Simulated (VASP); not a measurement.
# Rb (Fm-3m) in VASP: further runs

Rb is run at these levels: PBE; tasks: single point, relaxation of cell and atoms.

Program: VASP 6.6.1. These are calculated values, not measurements. Logs are shortened: lines on timing, memory, paths and dates and some standing lists are left out, and cuts for length are marked.

### 1 The cell of the first run

The structure is cubic, space group Fm-3m (No. 225). The conventional cell has a = 7.292 Å, b = 7.292 Å, c = 7.292 Å, α = 90.00°, β = 90.00°, γ = 90.00°.

This isn't the form of Rb at room conditions, which is bcc.

### 2 Single point, PBE (96.93 Å³/atom)

Contents of INCAR:

```
PREC = Accurate
ENCUT = 520
EDIFF = 1E-6
ISMEAR = -1
SIGMA = 0.03
LREAL = False
LASPH = True
NELM = 100
ALGO = Normal
ISIF = 2
LWAVE = False
LCHARG = False
GGA = PE
NBANDS = 10
```

Contents of KPOINTS:

```
Automatic mesh
0
Gamma
  11 11 11
```

Contents of POSCAR:

```
Rb
1.0
    0.0000000000      3.6459069187      3.6459069187
    3.6459069187      0.0000000000      3.6459069187
    3.6459069187      3.6459069187      0.0000000000
Rb
1
Direct
    0.0000000000      0.0000000000      0.0000000000
```

Potentials or basis: VASP PAW PBE potentials, release 64 (Rb_sv).

The run is started by

```
cat potpaw_PBE.64/Rb_sv/POTCAR > POTCAR
mpirun -np 1 vasp_std > vasp.out
```

OUTCAR:

```text
PREC = Accurate
   ENCUT = 520
   EDIFF = 1E-6
   ISMEAR = -1
   LREAL = False
   LASPH = True
   NELM = 100
   ISIF = 2
   GGA = PE

 ion  position               nearest neighbor table
   1  0.000  0.000  0.000-

  LATTYP: Found a face centered cubic cell.
 ALAT       =     7.2918138374

  Lattice vectors:

 A1 = (   0.0000000000,   3.6459069187,   3.6459069187)
 A2 = (   3.6459069187,   0.0000000000,   3.6459069187)
 A3 = (   3.6459069187,   3.6459069187,   0.0000000000)

Analysis of symmetry for initial positions (statically):
=====================================================================
 Subroutine PRICEL returns:
 Original cell was already a primitive cell.

 Routine SETGRP: Setting up the symmetry group for a
 face centered cubic supercell.

 Subroutine GETGRP returns: Found 48 space group operations
 (whereof 48 operations were pure point group operations)
 out of a pool of 48 trial point group operations.

The static configuration has the point symmetry O_h .

Analysis of symmetry for dynamics (positions and initial velocities):
=====================================================================
 Subroutine PRICEL returns:
 Original cell was already a primitive cell.

 Routine SETGRP: Setting up the symmetry group for a
 face centered cubic supercell.

 Subroutine GETGRP returns: Found 48 space group operations
 (whereof 48 operations were pure point group operations)
 out of a pool of 48 trial point group operations.

The dynamic configuration has the point symmetry O_h .

 Subroutine INISYM returns: Found 48 space group operations
 (whereof 48 operations are pure point group operations),
 and found     1 'primitive' translations

----------------------------------------------------------------------------------------

                                     Primitive cell

  volume of cell :      96.9274

  direct lattice vectors                    reciprocal lattice vectors
     0.000000000  3.645906919  3.645906919    -0.137140089  0.137140089  0.137140089
     3.645906919  0.000000000  3.645906919     0.137140089 -0.137140089  0.137140089
     3.645906919  3.645906919  0.000000000     0.137140089  0.137140089 -0.137140089

  length of vectors
     5.156091012  5.156091012  5.156091012     0.237533602  0.237533602  0.237533602

  position of ions in fractional coordinates (direct lattice)
     0.000000000  0.000000000  0.000000000

  ion indices of the primitive-cell ions
   primitive index   ion index
                 1           1

----------------------------------------------------------------------------------------

 KPOINTS: Automatic mesh

Automatic generation of k-mesh.
 Grid dimensions read from file:
 generate k-points for:   11   11   11

 Generating k-lattice:

  Cartesian coordinates                     Fractional coordinates (reciprocal lattice)
    -0.012467281  0.012467281  0.012467281     0.090909091  0.000000000  0.000000000
     0.012467281 -0.012467281  0.012467281     0.000000000  0.090909091  0.000000000
     0.012467281  0.012467281 -0.012467281     0.000000000  0.000000000  0.090909091

  Length of vectors
     0.021593964  0.021593964  0.021593964

  Shift w.r.t. Gamma in fractional coordinates (k-lattice)
     0.000000000  0.000000000  0.000000000

 Subroutine IBZKPT returns following result:
 ===========================================

 Found     56 irreducible k-points:

 Following reciprocal coordinates:
            Coordinates               Weight
  0.000000  0.000000  0.000000      1.000000
  0.090909  0.000000  0.000000      8.000000
  0.181818  0.000000  0.000000      8.000000
  0.272727  0.000000  0.000000      8.000000
  0.363636  0.000000  0.000000      8.000000
  0.454545  0.000000  0.000000      8.000000
[... 16 lines left out ...]
 -0.272727  0.181818  0.000000     24.000000
 -0.181818  0.181818  0.000000     12.000000
 [... further k-points ...]
   k-points           NKPTS =     56   k-points in BZ     NKDIM =     56   number of bands    NBANDS=     10
   number of dos      NEDOS =    301   number of ions     NIONS =      1
   total plane-waves  NPLWV =  64000
   dimension x,y,z NGX =    40 NGY =   40 NGZ =   40
   dimension x,y,z NGXF=    80 NGYF=   80 NGZF=   80
   ions per type =               1
   NGX,Y,Z   is equivalent  to a cutoff of  12.90, 12.90, 12.90 a.u.
   NGXF,Y,Z  is equivalent  to a cutoff of  25.79, 25.79, 25.79 a.u.
 SYSTEM =  unknown system
   PREC   = accura    normal or accurate (medium, high low for compatibility)
   ISTART =      0    job   : 0-new  1-cont  2-samecut
   ICHARG =      2    charge: 1-file 2-atom 10-const
   ISPIN  =      1    spin polarized calculation?
   LNONCOLLINEAR =      F non collinear calculations
   LSORBIT =      F    spin-orbit coupling
   LASPH  =      T    aspherical Exc in radial PAW
   ENCUT  =  520.0 eV  38.22 Ry    6.18 a.u.   9.59  9.59  9.59*2*pi/ulx,y,z
   NELM   =    100;   NELMIN=  2; NELMDL= -5     # of ELM steps
   EDIFF  = 0.1E-05   stopping-criterion for ELM
   LREAL  =      F    real-space projection
   EDIFFG = 0.1E-04   stopping-criterion for IOM
   NSW    =      0    number of steps for IOM
   IBRION =     -1    ionic relax: 0-MD 1-quasi-New 2-CG
   NFREE  =      0    steps in history (QN), initial steepest desc. (CG)
   ISIF   =      2    stress and relaxation
   ISYM   =      2    0-nonsym 1-usesym 2-fastsym
   POTIM  = 0.5000    time-step for ionic-motion
   TEBEG  =    0.0;   TEEND  =   0.0 temperature during run
   PSTRESS=    0.0 pullay stress
   NELECT =       9.0000    total number of electrons
   NUPDOWN=      -1.0000    fix difference up-down
   EMIN   =  10.00;   EMAX   =-10.00  energy-range for DOS
   EFERMI =   0.00;   METHOD = LEGACY
   ISMEAR =    -1;   SIGMA  =   0.03  broadening in eV -4-tet -1-fermi 0-gaus
   EFERMI_NEDOS =   21; number of points for ismear=-14 and -15
   IALGO  =     38    algorithm
   IMIX   =      4    mixing-type and parameters
     AMIX     =   0.40;   BMIX     =  1.00
     AMIX_MAG =   1.60;   BMIX_MAG =  1.00
  volume/ion in A,a.u.               =      96.93       654.10
  Fermi-wavevector in a.u.,A,eV,Ry     =   0.741322  1.400895  7.477190  0.549558
  Thomas-Fermi vector in A             =   1.835935
   LORBIT       =      0    0 simple, 1 ext, 2 COOP (PROOUT), +10 PAW based schemes
   GGA     = PE    functional components
   LHFCALC =     F    Hartree Fock is set to
   AEXX    =    0.0000 exact exchange contribution
   IVDW    =     0    specifies the selected vdW correction
   LEPSILON=     F    determine dielectric tensor
   LRPA    =     F    only Hartree local field effects (RPA)
 non-spin polarized calculation
  energy-cutoff  :      520.00
  volume of cell :       96.93
 maximum number of plane-waves:      2669
   NGX = 19   NGY = 19   NGZ = 19

 number of electron       9.0000000 magnetization

 Free energy of the ion-electron system (eV)
  ---------------------------------------------------
  ext. energy  EPLUGINS =         0.00000000
  ---------------------------------------------------
  free energy    TOTEN  =        -0.93471814 eV

  energy without entropy =       -0.93161342  energy(sigma->0) =       -0.93316578

 E-fermi :  -0.1038     XC(G=0):  -5.3163

 val. band max:       -0.1428090152   @ k =  -0.2727   0.2727   0.0000
 cond. band min:      -0.0775055060   @ k =  -0.2727   0.2727   0.0909
 fundamental gap:      0.0653035093
 Fermi energy:        -0.1037942345

 k-point     1 :       0.0000    0.0000    0.0000
  band No.  band energies     occupation
      1     -29.0580      2.00000
      2     -13.1066      2.00000
      3     -13.1066      2.00000
      4     -13.1066      2.00000
      5      -2.0150      2.00000
      6       3.4118      0.00000
      7       3.4118      0.00000
      8       3.4118      0.00000
      9       4.6862      0.00000
     10       4.6862      0.00000

 k-point     2 :       0.0909    0.0000    0.0000
  band No.  band energies     occupation
      1     -29.0578      2.00000
      2     -13.1126      2.00000
      3     -13.1074      2.00000
      4     -13.1074      2.00000
      5      -1.9278      2.00000
      6       3.1578      0.00000
      7       3.4489      0.00000
      8       3.4489      0.00000
      9       4.5816      0.00000
     10       4.5816      0.00000

 k-point     3 :       0.1818    0.0000    0.0000
  band No.  band energies     occupation
      1     -29.0572      2.00000
      2     -13.1288      2.00000
      3     -13.1096      2.00000
      4     -13.1096      2.00000
      5      -1.6719      2.00000
      6       2.6129      0.00000
      7       3.5020      0.00000
      8       3.5020      0.00000
      9       4.4530      0.00000
     10       4.4530      0.00000

 k-point     4 :       0.2727    0.0000    0.0000
  band No.  band energies     occupation
      1     -29.0564      2.00000
      2     -13.1498      2.00000
      3     -13.1126      2.00000
      4     -13.1126      2.00000
      5      -1.2648      2.00000
      6       1.9808      0.00000
      7       3.4413      0.00000
      8       3.4413      0.00000
      9       4.5848      0.00000
     10       4.5848      0.00000
[... 222 lines left out ...]
 k-point    22 :      -0.3636    0.1818    0.0000
  band No.  band energies     occupation
      1     -29.0551      2.00000
      2     -13.1706      2.00000
      3     -13.1332      2.00000
      4     -13.1188      2.00000
      5      -0.0699      0.48809
      6       1.0469      0.00000
      7       2.3828      0.00000
      8       3.4343      0.00000
      9       4.5890      0.00000
     10       4.8815      0.00000

 k-point    23 :      -0.2727    0.1818    0.0000
  band No.  band energies     occupation
      1     -29.0555      2.00000
      2     -13.1604      2.00000
      3     -13.1308      2.00000
      4     -13.1153      2.00000
      5      -0.6460      2.00000
      6       1.6706      0.00000
      7       2.4351      0.00000
      8       3.5629      0.00000
      9       4.3653      0.00000
     10       5.1266      0.00000

 k-point    24 :      -0.1818    0.1818    0.0000
  band No.  band energies     occupation
      1     -29.0562      2.00000
      2     -13.1479      2.00000
      3     -13.1241      2.00000
      4     -13.1119      2.00000
      5      -1.1283      2.00000
      6       2.1290      0.00000
      7       2.7357      0.00000
      8       3.7700      0.00000
      9       3.9729      0.00000
     10       5.0396      0.00000

 [... further k-points ...]

------------------------ aborting loop because EDIFF is reached ----------------------------------------

  FORCE on cell =-STRESS in cart. coord.  units (eV):
  Direction    XX          YY          ZZ          XY          YZ          ZX
  --------------------------------------------------------------------------------------
  -------------------------------------------------------------------------------------
  Total       -0.0883111     -0.0883111     -0.0883111     -0.0000000     -0.0000000     -0.0000000
  in kB       -1.4597528     -1.4597528     -1.4597528     -0.0000000     -0.0000000     -0.0000000
  external PRESSURE =      -1.4597528 kB  Pullay stress =       0.0000000 kB

 VOLUME and BASIS-vectors are now :
 -----------------------------------------------------------------------------
  energy-cutoff  :      520.00
  volume of cell :       96.93
      direct lattice vectors                 reciprocal lattice vectors
     0.000000000  3.645906919  3.645906919    -0.137140089  0.137140089  0.137140089
     3.645906919  0.000000000  3.645906919     0.137140089 -0.137140089  0.137140089
     3.645906919  3.645906919  0.000000000     0.137140089  0.137140089 -0.137140089

 POSITION                                       TOTAL-FORCE (eV/Angst)
 -----------------------------------------------------------------------------------
      0.00000      0.00000      0.00000         0.000000      0.000000      0.000000
 -----------------------------------------------------------------------------------
    total drift:                               -0.000000     -0.000000     -0.000000

  FREE ENERGIE OF THE ION-ELECTRON SYSTEM (eV)
  ---------------------------------------------------
  free  energy   TOTEN  =        -0.9347181407 eV

  energy  without entropy=       -0.9316134243  energy(sigma->0) =       -0.93316578
```

Wall time 27 s (1 thread of Intel Xeon Platinum 8488C (Sapphire Rapids), shared host); peak memory 0.25 GiB.

Results:

| Quantity | Value |
| --- | --- |
| Free energy | -0.9347 eV |
| Pressure | -0.1 GPa |
| Band gap on the k mesh | zero (an odd number of electrons rules out a gap without spin polarisation) |

### 3 Relaxation of cell and atoms, PBE

This run uses another cell than the first one, of 33.37 Å³/atom.

Contents of INCAR:

```
SYSTEM = Rb
ALGO = Normal ; EDIFF = 1E-7
EDIFFG = -0.005 ; ENCUT = 600
GGA = PE ; IBRION = 2
ISIF = 3 ; ISMEAR = -1
LASPH = .True. ; LCHARG = .False.
LREAL = .False. ; LWAVE = .False.
NELM = 100 ; NSW = 100
PREC = Accurate ; SIGMA = 0.03
```

Contents of KPOINTS:

```
k-points
0
Gamma
  11 11 11
  0 0 0
```

Contents of POSCAR:

```
Rb
1.0
    0.0000000000      2.5553258337      2.5553258337
    2.5553258337      0.0000000000      2.5553258337
    2.5553258337      2.5553258337      0.0000000000
Rb
1
Direct
    0.0000000000      0.0000000000      0.0000000000
```

Potentials or basis: VASP PAW PBE potentials, release 64 (Rb_sv).

The run is started by

```
cat potpaw_PBE.64/Rb_sv/POTCAR > POTCAR
mpirun -np 1 vasp_std > vasp.out
```

Wall time 1.7 min (1 thread of Intel Xeon Platinum 8488C (Sapphire Rapids), shared host); peak memory 0.17 GiB.

Results (log left out):

| Item | Value |
| --- | --- |
| Free energy | -0.9334 eV |
| Relaxed volume | 90.34 Å³/atom |
| Relaxed cell | a = 5.037 Å, b = 5.037 Å, c = 5.037 Å, α = 60.00°, β = 60.00°, γ = 60.00° |
| Space group after relaxing (to 0.1 Å) | Fm-3m (No. 225) |
| Energy gained by relaxing | 1295.3 meV/atom |
| Ionic steps | 8 |
| Pressure after relaxing | 0.0 GPa |
| Band gap on the k mesh | zero (an odd number of electrons rules out a gap without spin polarisation) |

The path:
| step | energy change (eV) | largest force (eV/Å) | pressure (GPa) | volume (Å³) |
| --- | --- | --- | --- | --- |
| 1 | 0.0000 | 0.0000 | 13.76 | 33.37 |
| 2 | -0.8767 | 0.0000 | 5.09 | 49.21 |
| 3 | -1.2578 | 0.0000 | 0.85 | 74.03 |
| 4 | -1.2906 | 0.0000 | 0.25 | 83.97 |
| 5 | -1.2953 | 0.0000 | 0.02 | 89.86 |
| 6 | -1.2952 | 0.0000 | -0.03 | 91.38 |
| 7 | -1.2953 | 0.0000 | -0.02 | 91.02 |
| 8 | -1.2953 | 0.0000 | 0.00 | 90.34 |

Final structure:
```cif
data_structure
_symmetry_space_group_name_H-M 'P 1'
_symmetry_Int_Tables_number 1
_cell_length_a 5.0365
_cell_length_b 5.0365
_cell_length_c 5.0365
_cell_angle_alpha 60.000
_cell_angle_beta 60.000
_cell_angle_gamma 60.000
_cell_volume 90.34
loop_
_atom_site_label
_atom_site_type_symbol
_atom_site_fract_x
_atom_site_fract_y
_atom_site_fract_z
_atom_site_occupancy
Rb1 Rb 0.00000 0.00000 0.00000 1
```

Levels at points of the mesh, in eV from the Fermi level:
```csv
k point,band 2,band 3,band 4,band 5,band 6,band 7,band 8
"(0.00, 0.00, 0.00)",-12.97,-12.97,-12.97,-2.01,3.57,3.57,3.57
```

Caveat: the volume moved by over 15 % at a fixed basis, so the end points are rough.

The gap in the log of VASP goes by the Fermi energy; the results here count the filled bands.